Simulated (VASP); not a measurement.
The system is B3As5.

```xyz
8
Lattice="-3.3981 3.3981 3.3981 3.3981 -3.3981 3.3981 3.3981 3.3981 -3.3981" Properties=species:S:1:pos:R:3 pbc="T T T"
B     3.3981    0.0000    0.0000
B     0.0000    3.3981    0.0000
B     0.0000    0.0000    3.3981
As    1.3108    1.3108    1.3108
As    2.0873    2.0873   -2.0873
As    2.0873   -2.0873    2.0873
As   -2.0873    2.0873    2.0873
As    0.0000    0.0000    0.0000
```

The cell was generated, and may not be a known phase.

* Program: VASP 6.6.1
* Task: relaxation of cell and atoms
* Functional: PBE
* Potentials or basis: VASP PAW PBE potentials, release 64 (B, As)
* Cutoff: 500 eV
* k mesh: 4 × 4 × 4
* Occupations: gaussian, width 0.2 eV
* Spin: no spin polarisation

At the start: pressure -3.0 GPa; volume 19.62 Å³/atom.

Task: How do energy, volume and symmetry change on relaxing?

Result: Over 8 steps the energy falls by 301.4 meV/atom and the volume is 14.72 Å³/atom (-25.0 %); space group I-43m (No. 217, to 0.1 Å) before, Im-3m (No. 229, to 0.1 Å).

Step by step:
```csv
step,energy change (eV),largest force (eV/Å),pressure (GPa),volume (Å³)
1,0.0000,2.5354,-3.00,156.95
2,-1.1241,1.2961,-5.25,148.75
3,-2.1414,0.0378,-5.90,134.91
4,-2.3073,0.1879,-4.73,128.81
5,-2.3643,0.1700,-3.54,124.48
6,-2.4078,0.0080,0.89,116.11
7,-2.4085,0.0400,-1.01,118.79
8,-2.4108,0.0169,-0.31,117.72
```

Final structure:
```cif
data_structure
_symmetry_space_group_name_H-M 'P 1'
_symmetry_Int_Tables_number 1
_cell_length_a 5.3476
_cell_length_b 5.3476
_cell_length_c 5.3476
_cell_angle_alpha 109.471
_cell_angle_beta 109.471
_cell_angle_gamma 109.471
_cell_volume 117.72
loop_
_atom_site_label
_atom_site_type_symbol
_atom_site_fract_x
_atom_site_fract_y
_atom_site_fract_z
_atom_site_occupancy
B1 B 0.00000 0.50000 0.50000 1
B2 B 0.50000 0.00000 0.50000 1
B3 B 0.50000 0.50000 0.00000 1
As1 As 0.49676 0.49676 0.49676 1
As2 As 0.00000 0.00000 0.50324 1
As3 As 0.00000 0.50324 0.00000 1
As4 As 0.50324 0.00000 0.00000 1
As5 As 0.00000 0.00000 0.00000 1
```

Caveat: the volume moved by over 15 % at a fixed basis, so the end points are rough.

Run time: the PBE cell relaxation behind this (8 atoms in its input) needed 3.9 min of wall time on one MPI rank of Intel Xeon (Emerald Rapids). Launch command: `mpirun -np 1 vasp_std > vasp.out`. The host was shared with other jobs, which can slow a run.
